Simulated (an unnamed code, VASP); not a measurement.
**GaN: VASP beside the unnamed code**

File INCAR:

```
  PREC = Accurate
  ENCUT = 520
  EDIFF = 1E-6
  ISMEAR = 0
  SIGMA = 0.01
  LREAL = False
  LASPH = True
  NELM = 100
  ALGO = Normal
  ISIF = 2
  LWAVE = False
  LCHARG = False
  NBANDS = 26
```

The input KPOINTS:

```
regular mesh
0
Gamma
  12 12 6
```

The input POSCAR:

```
GaN
1.0
    3.1831494038      0.0000000000      0.0000000000
   -1.5915747019      2.7566882477      0.0000000000
    0.0000000000      0.0000000000      5.1836255107
Ga N
2 2
Direct
    0.3333333333      0.6666666667     -0.0008868064
    0.6666666667      0.3333333333      0.4991131936
    0.3333333333      0.6666666667      0.3758868064
    0.6666666667      0.3333333333      0.8758868064
```

Input for the unnamed code:

```yaml
crystal:
  lattice:
    - [3.1831494038, 0.0, 0.0]
    - [-1.5915747019, 2.7566882477, 0.0]
    - [0.0, 0.0, 5.1836255107]
  atoms:
    - { symbol: Ga, position: [0.3333333333, 0.6666666667, -0.0008868064] }
    - { symbol: Ga, position: [0.6666666667, 0.3333333333, 0.4991131936] }
    - { symbol: "N", position: [0.3333333333, 0.6666666667, 0.3758868064] }
    - { symbol: "N", position: [0.6666666667, 0.3333333333, 0.8758868064] }
kpoints:
  mp_grid: { grid: [12, 12, 6] }
  band_path:
    path:
      - [0.0, 0.0, 0.0]
      - [0.5, 0.0, 0.0]
      - [0.3333333333, 0.3333333333, 0.0]
      - [0.0, 0.0, 0.5]
      - [0.5, 0.0, 0.5]
      - [0.3333333333, 0.3333333333, 0.5]
    npoints: 1
hamiltonian:
  xc: lda
scf:
  occupations: { method: fixed }
  n_extra_bands: 5
output:
  forces: true
  stress: true
  eigenvalues: true
```

Alike in both runs: task single point; functional LDA; k mesh 12 × 12 × 6; no spin polarisation.

|  | VASP | unnamed code |
| --- | --- | --- |
| version | VASP 6.6.1 | unnamed code |
| potentials or method | VASP PAW LDA potentials, release 64 (Ga_d, N) | plane waves, PAW |
| plane-wave cutoff (eV) | 520 | 420 |
| occupations | gaussian, width 0.01 eV | fixed |
| valence electrons in the cell | 36 | 36 |

|  | VASP | unnamed code | unnamed code less VASP |
| --- | --- | --- | --- |
| gap on the k mesh at the Fermi level (eV) | 1.96 | 1.94 | -0.016 |
| pressure (GPa) | -4.4 | -5.4 | -1.01 |
| traceless stress, the component that is largest in VASP (GPa) | 0.17 | 0.18 | +0.012 |
| rms of the force components (eV/Å) | 0.004 | 0.003 | -0.0007 |

LDA's correlation is that of Perdew and Zunger in VASP and of Perdew and Wang (1992) in the unnamed code. Atom by atom the forces differ by 0.001 eV/Å (rms over components).

Run times:

- unnamed code: 2.4 s of wall time on 4 threads of an Arm Neoverse V1, started by `dft run input.yaml --threads 4 --pin off --max-ram 7372MiB --backend cpu --events-out ev --progress --plain --runs-dir out`.

Each run was timed once on a shared host, so it is rough. A time includes anything else that the run computed. The unnamed code was a development build.
